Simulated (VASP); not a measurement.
S:

```
S
1.0
     0.00000    2.02020    2.02020
     2.02020    0.00000    2.02020
     2.02020    2.02020    0.00000
S
1
Cartesian
  0.0000 0.0000 0.0000
```

This isn't the form of S at room conditions, which is orthorhombic, of S8 rings.

Base run:

- Program: VASP 6.6.1
- Functional: PBEsol
- Potentials or basis: VASP PAW PBE potentials, release 64 (S)
- Cutoff: 500 eV
- k mesh: 16 × 16 × 16
- Occupations: fermi-dirac, width 0.03 eV
- Spin: no spin polarisation

Its results: band gap on the k mesh zero (bands 3 and 4 overlap by 5.40 eV); pressure -7.8 GPa.

Q: The run is repeated on the same cell with these changes: functional from PBEsol to r2SCAN; cutoff from 500 eV to 550 eV. What comes out?

A: Band gap on the k mesh zero (bands 3 and 4 overlap by 5.56 eV); pressure -2.4 GPa.

Caveats: the PAW data sets were made with another functional, which shifts forces and pressure a little; the cell stands under tension (at least some runs).

Wall-clock times: PBEsol single point, 19 s; r2SCAN single point, 86 s. They ran on one MPI rank of Intel Xeon 8259CL. Launch command: `mpirun -np 1 vasp_std > vasp.out`. The times give a sense of scale, and aren't a controlled comparison. The hosts were shared with other jobs, which can slow a run.
